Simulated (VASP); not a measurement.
# Al18H in VASP: notebook

Runs on Al18H. Level: PBE. Tasks: single point.

All numbers are computed with VASP 6.6.1; they aren't measurements. Logs are shortened: lines on timing, memory, paths and dates and some standing lists are left out, and cuts for length are marked.

## 1. The cell of the first run

The cell holds a slab with vacuum, 19 atoms: a = 5.707 Å, b = 9.806 Å, c = 20.290 Å, α = 90.00°, β = 90.00°, γ = 98.37°.

## 2. Single point, PBE

INCAR

```
SYSTEM = Al18H
PREC = Accurate
ENCUT = 520
EDIFF = 1E-6
ISMEAR = 0
SIGMA = 0.1
LREAL = Auto
LASPH = .TRUE.
NELM = 60
ALGO = Normal
ISIF = 2
LWAVE = .FALSE.
LCHARG = .TRUE.
LDIPOL = .TRUE.
IDIPOL = 3
DIPOL = 0.5 0.5 0.323
GGA = PE
LELF = .TRUE.
LVHAR = .TRUE.
LVACPOTAV = .TRUE.
NBANDS = 42
```

KPOINTS

```
regular mesh
0
G
  5 3 1
  0 0 0
```

POSCAR

```
Al18H
1.0
    5.7070863110      0.0000000000      0.0000000000
   -1.4267715777      9.7014842373      0.0000000000
    0.0000000000      0.0000000000     20.2903703481
Al H
18 1
Direct
    0.2662216041      0.0648864163      0.1971378507
    0.7662216041      0.0648864163      0.1971378507
    0.3354806058      0.3419224231      0.2462112388
    0.8354806058      0.3419224231      0.2462112388
    0.1493324061      0.5973296244      0.2560259164
    0.6493324061      0.5973296244      0.2560259164
    0.4631842064      0.8527368258      0.2658405941
    0.9631842064      0.8527368258      0.2658405941
    0.0319772070      0.1277109165      0.3154271774
    0.5319772070      0.1277109165      0.3154271774
    0.0997917582      0.4042231291      0.3707799915
    0.5997917582      0.4042231291      0.3707799915
    0.4144000518      0.6596656508      0.3785021759
    0.9144000518      0.6596656508      0.3785021759
    0.2263076905      0.9110819252      0.3874246333
    0.7263076905      0.9110819252      0.3874246333
    0.2962427210      0.1814071991      0.4332286793
    0.7962427210      0.1814071991      0.4332286793
    0.2962427210      0.4314071991      0.4340335540
```

Potentials or basis: VASP PAW PBE potentials, release 64 (Al, H).

Command:

```bash
> cat potpaw_PBE.64/Al/POTCAR potpaw_PBE.64/H/POTCAR > POTCAR
> mpirun -np 1 vasp_std > vasp.out
```

OUTCAR:

```text
SYSTEM = Al18H
   PREC = Accurate
   ENCUT = 520
   EDIFF = 1E-6
   ISMEAR = 0
   LREAL = Auto
   LASPH = .TRUE.
   NELM = 60
   ISIF = 2
   GGA = PE

 ion  position               nearest neighbor table
   1  0.266  0.065  0.197-   2 2.85   2 2.85   9 2.86  10 2.86   3 2.87   7 2.87   8 2.87
   2  0.766  0.065  0.197-   1 2.85   1 2.85  10 2.86   9 2.86   4 2.87   8 2.87   7 2.87
   3  0.335  0.342  0.246-   4 2.85   4 2.85   6 2.87   5 2.87   1 2.87   9 2.89  10 2.89  12 2.96
                            11 2.97
   4  0.835  0.342  0.246-   3 2.85   3 2.85   5 2.87   6 2.87   2 2.87  10 2.89   9 2.89  11 2.96
                            12 2.97
   5  0.149  0.597  0.256-   6 2.85   6 2.85   4 2.87   3 2.87   7 2.87   8 2.87  13 2.93  14 2.93
                            11 2.99
   6  0.649  0.597  0.256-   5 2.85   5 2.85   3 2.87   4 2.87   8 2.87   7 2.87  14 2.93  13 2.93
                            12 2.99
   7  0.463  0.853  0.266-  10 2.85   8 2.85   8 2.85   1 2.87   2 2.87   5 2.87   6 2.87  16 2.90
                            15 2.91  13 2.96
   8  0.963  0.853  0.266-   9 2.85   7 2.85   7 2.85   2 2.87   1 2.87   6 2.87   5 2.87  15 2.90
                            16 2.91  14 2.96
   9  0.032  0.128  0.315-  18 2.83  17 2.83   8 2.85  10 2.85  10 2.85   1 2.86   2 2.86   3 2.89
                             4 2.89  11 2.91  15 2.93  16 2.93
  10  0.532  0.128  0.315-  17 2.83  18 2.83   7 2.85   9 2.85   9 2.85   2 2.86   1 2.86   4 2.89
                             3 2.89  12 2.91  16 2.93  15 2.93
  11  0.100  0.404  0.371-  19 1.70  12 2.85  12 2.85  14 2.86  13 2.87  18 2.88  17 2.89   9 2.91
                             4 2.96   3 2.97   5 2.99
  12  0.600  0.404  0.371-  11 2.85  11 2.85  13 2.86  14 2.87  17 2.88  18 2.89  10 2.91   3 2.96
                             4 2.97   6 2.99
  13  0.414  0.660  0.379-  16 2.83  15 2.83  14 2.85  14 2.85  12 2.86  11 2.87   5 2.93   6 2.93
                             7 2.96
  14  0.914  0.660  0.379-  15 2.83  16 2.83  13 2.85  13 2.85  11 2.86  12 2.87   6 2.93   5 2.93
                             8 2.96
  15  0.226  0.911  0.387-  17 2.78  14 2.83  13 2.83  16 2.85  16 2.85   8 2.90   7 2.91   9 2.93
                            10 2.93
  16  0.726  0.911  0.387-  18 2.78  13 2.83  14 2.83  15 2.85  15 2.85   7 2.90   8 2.91  10 2.93
                             9 2.93
  17  0.296  0.181  0.433-  15 2.78  10 2.83   9 2.83  18 2.85  18 2.85  12 2.88  11 2.89
  18  0.796  0.181  0.433-  16 2.78   9 2.83  10 2.83  17 2.85  17 2.85  11 2.88  12 2.89
  19  0.296  0.431  0.434-  11 1.70

  LATTYP: Found a simple monoclinic cell.
 ALAT       =     5.7070863110
 B/A-ratio  =     3.5552941102
 C/A-ratio  =     1.7181865164
 COS(beta)  =    -0.1455022476

  Lattice vectors:

 A1 = (   5.7070863110,   0.0000000000,   0.0000000000)
 A2 = (   0.0000000000,   0.0000000000, -20.2903703481)
 A3 = (  -1.4267715777,   9.7014842373,   0.0000000000)

Analysis of symmetry for initial positions (statically):
=====================================================================
 Subroutine PRICEL returns:
 Original cell was already a primitive cell.

 Routine SETGRP: Setting up the symmetry group for a
 simple monoclinic supercell.

 Subroutine GETGRP returns: Found  1 space group operations
 (whereof  1 operations were pure point group operations)
 out of a pool of  4 trial point group operations.

The static configuration has the point symmetry C_1 .

Analysis of symmetry for dynamics (positions and initial velocities):
=====================================================================
 Subroutine PRICEL returns:
 Original cell was already a primitive cell.

 Routine SETGRP: Setting up the symmetry group for a
 simple monoclinic supercell.

 Subroutine GETGRP returns: Found  1 space group operations
 (whereof  1 operations were pure point group operations)
 out of a pool of  4 trial point group operations.

The dynamic configuration has the point symmetry C_1 .

 Subroutine INISYM returns: Found  1 space group operations
 (whereof  1 operations are pure point group operations),
 and found     1 'primitive' translations

----------------------------------------------------------------------------------------

                                     Primitive cell

  volume of cell :    1123.4212

  direct lattice vectors                    reciprocal lattice vectors
     5.707086311  0.000000000  0.000000000     0.175220760  0.025769253  0.000000000
    -1.426771578  9.701484237  0.000000000     0.000000000  0.103077011  0.000000000
     0.000000000  0.000000000 20.290370348     0.000000000  0.000000000  0.049284463

  length of vectors
     5.707086311  9.805838747 20.290370348     0.177105531  0.103077011  0.049284463

  position of ions in fractional coordinates (direct lattice)
     0.266221604  0.064886416  0.197137851
     0.766221604  0.064886416  0.197137851
     0.335480606  0.341922423  0.246211239
     0.835480606  0.341922423  0.246211239
     0.149332406  0.597329624  0.256025916
     0.649332406  0.597329624  0.256025916
[... 11 lines left out ...]
     0.796242721  0.181407199  0.433228679
     0.296242721  0.431407199  0.434033554

  ion indices of the primitive-cell ions
   primitive index   ion index
                 1           1
                 2           2
                 3           3
                 4           4
                 5           5
                 6           6
[... 11 lines left out ...]
                18          18
                19          19

----------------------------------------------------------------------------------------

 KPOINTS: regular mesh

Automatic generation of k-mesh.
 Grid dimensions read from file:
 generate k-points for:    5    3    1

 Generating k-lattice:

  Cartesian coordinates                     Fractional coordinates (reciprocal lattice)
     0.035044152  0.005153851  0.000000000     0.200000000  0.000000000  0.000000000
     0.000000000  0.034359004  0.000000000     0.000000000  0.333333333  0.000000000
     0.000000000  0.000000000  0.049284463     0.000000000  0.000000000  1.000000000

  Length of vectors
     0.035421106  0.034359004  0.049284463

  Shift w.r.t. Gamma in fractional coordinates (k-lattice)
     0.000000000  0.000000000  0.000000000

 Subroutine IBZKPT returns following result:
 ===========================================

 Found      8 irreducible k-points:

 Following reciprocal coordinates:
            Coordinates               Weight
  0.000000  0.000000  0.000000      1.000000
  0.200000 -0.000000  0.000000      2.000000
  0.400000  0.000000  0.000000      2.000000
  0.000000  0.333333  0.000000      2.000000
  0.200000  0.333333  0.000000      2.000000
  0.400000  0.333333  0.000000      2.000000
 -0.400000  0.333333  0.000000      2.000000
 -0.200000  0.333333  0.000000      2.000000
   k-points           NKPTS =      8   k-points in BZ     NKDIM =      8   number of bands    NBANDS=     42
   number of dos      NEDOS =    301   number of ions     NIONS =     19
   total plane-waves  NPLWV = 537600
   dimension x,y,z NGX =    42 NGY =   80 NGZ =  160
   dimension x,y,z NGXF=    84 NGYF=  160 NGZF=  320
   ions per type =              18   1
   NGX,Y,Z   is equivalent  to a cutoff of  12.23, 13.56, 13.11 a.u.
   NGXF,Y,Z  is equivalent  to a cutoff of  24.47, 27.13, 26.22 a.u.
 SYSTEM =  Al18H
   PREC   = accura    normal or accurate (medium, high low for compatibility)
   ISTART =      0    job   : 0-new  1-cont  2-samecut
   ICHARG =      2    charge: 1-file 2-atom 10-const
   ISPIN  =      1    spin polarized calculation?
   LNONCOLLINEAR =      F non collinear calculations
   LSORBIT =      F    spin-orbit coupling
   LASPH  =      T    aspherical Exc in radial PAW
   ENCUT  =  520.0 eV  38.22 Ry    6.18 a.u.  10.61 18.23 37.73*2*pi/ulx,y,z
   NELM   =     60;   NELMIN=  2; NELMDL= -5     # of ELM steps
   EDIFF  = 0.1E-05   stopping-criterion for ELM
   LREAL  =      T    real-space projection
   EDIFFG = 0.1E-04   stopping-criterion for IOM
   NSW    =      0    number of steps for IOM
   IBRION =     -1    ionic relax: 0-MD 1-quasi-New 2-CG
   NFREE  =      0    steps in history (QN), initial steepest desc. (CG)
   ISIF   =      2    stress and relaxation
   ISYM   =      2    0-nonsym 1-usesym 2-fastsym
   POTIM  = 0.5000    time-step for ionic-motion
   TEBEG  =    0.0;   TEEND  =   0.0 temperature during run
   PSTRESS=    0.0 pullay stress
   NELECT =      55.0000    total number of electrons
   NUPDOWN=      -1.0000    fix difference up-down
   EMIN   =  10.00;   EMAX   =-10.00  energy-range for DOS
   EFERMI =   0.00;   METHOD = LEGACY
   ISMEAR =     0;   SIGMA  =   0.10  broadening in eV -4-tet -1-fermi 0-gaus
   EFERMI_NEDOS =   21; number of points for ismear=-14 and -15
   IALGO  =     38    algorithm
   IMIX   =      4    mixing-type and parameters
     AMIX     =   0.40;   BMIX     =  1.00
     AMIX_MAG =   1.60;   BMIX_MAG =  1.00
  volume/ion in A,a.u.               =      59.13       399.01
  Fermi-wavevector in a.u.,A,eV,Ry     =   0.598892  1.131741  4.880017  0.358671
  Thomas-Fermi vector in A             =   1.650167
   LORBIT       =      0    0 simple, 1 ext, 2 COOP (PROOUT), +10 PAW based schemes
   GGA     = PE    functional components
   LHFCALC =     F    Hartree Fock is set to
   AEXX    =    0.0000 exact exchange contribution
   IVDW    =     0    specifies the selected vdW correction
   LEPSILON=     F    determine dielectric tensor
   LRPA    =     F    only Hartree local field effects (RPA)
 non-spin polarized calculation
 Gauss-broadening in eV      SIGMA  =   0.10
  energy-cutoff  :      520.00
  volume of cell :     1123.42
 maximum number of plane-waves:     30284
   NGX = 21   NGY = 37   NGZ = 75

 dipolmoment           0.000000      0.000000     -0.000660 electrons x Angstroem

 number of electron      55.0000000 magnetization

 dipolmoment           0.000000      0.000000      0.006264 electrons x Angstroem

 Free energy of the ion-electron system (eV)
  ---------------------------------------------------
  ext. energy  EPLUGINS =         0.00000000
  ---------------------------------------------------
  free energy    TOTEN  =       -64.01643211 eV

  energy without entropy =      -63.97386698  energy(sigma->0) =      -63.99514955

 E-fermi :  -0.8638     XC(G=0):  -3.7146

 val. band max:       -0.8884910805   @ k =  -0.4000   0.3333   0.0000
 cond. band min:      -0.8147136794   @ k =   0.2000  -0.0000   0.0000
 fundamental gap:      0.0737774011
 Fermi energy:        -0.8637683046

 k-point     1 :       0.0000    0.0000    0.0000
  band No.  band energies     occupation
      1     -10.9737      2.00000
      2      -9.4797      2.00000
      3      -9.3740      2.00000
      4      -8.7297      2.00000
      5      -7.4776      2.00000
      6      -6.8087      2.00000
[... 31 lines left out ...]
     38       1.1405      0.00000
     39       1.1668      0.00000

 k-point     2 :       0.2000   -0.0000    0.0000
  band No.  band energies     occupation
      1     -10.7914      2.00000
      2      -9.4082      2.00000
      3      -9.1025      2.00000
      4      -8.5580      2.00000
      5      -8.0524      2.00000
      6      -7.3726      2.00000
[... 241 lines left out ...]
     38       1.3354      0.00000
     39       1.5519      0.00000

 k-point     8 :      -0.2000    0.3333    0.0000
  band No.  band energies     occupation
      1     -10.6807      2.00000
      2      -9.9676      2.00000
      3      -8.6457      2.00000
      4      -8.1652      2.00000
      5      -7.8983      2.00000
      6      -7.6865      2.00000
[... 31 lines left out ...]
     38       1.2313      0.00000
     39       1.3180      0.00000
 [bands above 39 left out]

------------------------ aborting loop because EDIFF is reached ----------------------------------------

  FORCE on cell =-STRESS in cart. coord.  units (eV):
  Direction    XX          YY          ZZ          XY          YZ          ZX
  --------------------------------------------------------------------------------------
  -------------------------------------------------------------------------------------
  Total      -10.9400167    -11.6058563     -1.1387699      0.1220783     -0.6413544      0.2561183
  in kB      -15.6022047    -16.5517979     -1.6240671      0.1741031     -0.9146734      0.3652654
  external PRESSURE =     -11.2593566 kB  Pullay stress =       0.0000000 kB

 VOLUME and BASIS-vectors are now :
 -----------------------------------------------------------------------------
  energy-cutoff  :      520.00
  volume of cell :     1123.42
      direct lattice vectors                 reciprocal lattice vectors
     5.707086311  0.000000000  0.000000000     0.175220760  0.025769253  0.000000000
    -1.426771578  9.701484237  0.000000000     0.000000000  0.103077011  0.000000000
     0.000000000  0.000000000 20.290370348     0.000000000  0.000000000  0.049284463

 POSITION                                       TOTAL-FORCE (eV/Angst)
 -----------------------------------------------------------------------------------
      1.42677      0.62949      4.00000        -0.006672      0.132117      0.059243
      4.28031      0.62949      4.00000         0.020553      0.124530      0.087143
      1.42677      3.31715      4.99572        -0.042262      0.110300      0.238950
      4.28031      3.31715      4.99572         0.010061     -0.038260      0.017546
      0.00000      5.79498      5.19486        -0.021222     -0.138379      0.139724
      2.85354      5.79498      5.19486         0.011585     -0.066664      0.087039
[... 11 lines left out ...]
      4.28540      1.75992      8.79037         0.002542     -0.014576     -0.012944
      1.07516      4.18529      8.80670         0.255407      0.011551      0.008760
 -----------------------------------------------------------------------------------
    total drift:                               -0.012022     -0.028574     -0.014692

  FREE ENERGIE OF THE ION-ELECTRON SYSTEM (eV)
  ---------------------------------------------------
  free  energy   TOTEN  =       -64.0164321111 eV

  energy  without entropy=      -63.9738669828  energy(sigma->0) =      -63.99514955

 vacuum level on the upper side and lower side of the slab         3.330         3.310
```

Wall time 19 min (1 thread of Intel Xeon Platinum 8259CL at 2.50GHz (Skylake/Cascade Lake), shared host); peak memory 1.1 GiB.

What came out:

```yaml
Free_energy: -64.0164 eV
Largest_force: 0.650 eV/Å
Band_gap_on_the_k_mesh: zero (an odd number of electrons rules out a gap without spin polarisation)
```

Forces in eV/Å, atoms in the order of the input:
```
Al  -0.007  0.132  0.059
Al   0.021  0.125  0.087
Al  -0.042  0.110  0.239
Al   0.010 -0.038  0.018
Al  -0.021 -0.138  0.140
Al   0.012 -0.067  0.087
Al   0.031 -0.059 -0.084
Al  -0.032 -0.091 -0.156
Al  -0.020  0.070  0.024
Al   0.075  0.006  0.010
Al  -0.547 -0.050 -0.348
Al   0.355  0.027 -0.106
Al   0.046  0.223 -0.047
Al  -0.090 -0.080  0.003
Al   0.024  0.009 -0.007
Al  -0.016  0.035 -0.051
Al  -0.056 -0.211  0.135
Al   0.003 -0.015 -0.013
H    0.255  0.012  0.009
```

## 3. Single point, PBE

INCAR

```
PREC = Accurate
ENCUT = 520
EDIFF = 1E-6
ISMEAR = 0
SIGMA = 0.1
LREAL = Auto
LASPH = True
NELM = 80
ALGO = Normal
ISIF = 2
LWAVE = False
LCHARG = False
LDIPOL = True
IDIPOL = 3
DIPOL = 0.5 0.5 0.327
GGA = PE
NBANDS = 42
```

KPOINTS

```
regular mesh
0
Gamma
  5 3 1
```

POSCAR, as its differences from that of step 2:

```diff
@@ -26,2 +26,2 @@
     0.7962427210      0.1814071991      0.4332286793
-    0.2962427210      0.4314071991      0.4340335540
+    0.4212427210      0.1814071991      0.5052479475
```

Potentials or basis: VASP PAW PBE potentials, release 64 (Al, H).

Command:

```bash
> cat potpaw_PBE.64/Al/POTCAR potpaw_PBE.64/H/POTCAR > POTCAR
> mpirun -np 1 vasp_std > vasp.out
```

Run time: 13 min. Hardware: 1 thread of Intel Xeon 6975P-C (Granite Rapids), shared host; peak memory 1.1 GiB.

It converged, with:

```yaml
Free_energy: -64.4078 eV
Largest_force: 0.296 eV/Å
Band_gap_on_the_k_mesh: zero (an odd number of electrons rules out a gap without spin polarisation)
```

Forces in eV/Å, atoms in the order of the input:
```
Al  -0.141  0.159  0.028
Al   0.121  0.118 -0.122
Al  -0.011  0.059  0.041
Al  -0.019 -0.021  0.082
Al  -0.023 -0.009  0.031
Al   0.019 -0.051  0.003
Al   0.033 -0.088 -0.082
Al   0.017 -0.076 -0.117
Al  -0.160 -0.006 -0.049
Al   0.171  0.060  0.206
Al   0.074 -0.089  0.020
Al   0.028 -0.024 -0.058
Al  -0.006  0.010  0.013
Al  -0.002 -0.005 -0.026
Al  -0.015 -0.134 -0.033
Al  -0.057  0.055  0.087
Al  -0.283  0.070  0.050
Al   0.211 -0.022 -0.076
H    0.043 -0.005  0.001
```

Levels at points of the mesh, in eV from the Fermi level:
| k point | band 24 | band 25 | band 26 | band 27 | band 28 | band 29 | band 30 | band 31 | band 32 | band 33 |
| --- | --- | --- | --- | --- | --- | --- | --- | --- | --- | --- |
| (0.00, 0.00, 0.00) | -1.18 | -1.07 | -0.94 | -0.81 | -0.58 | -0.48 | -0.08 | 0.42 | 1.25 | 1.47 |

The gap in the log of VASP goes by the Fermi energy; the results here count the filled bands.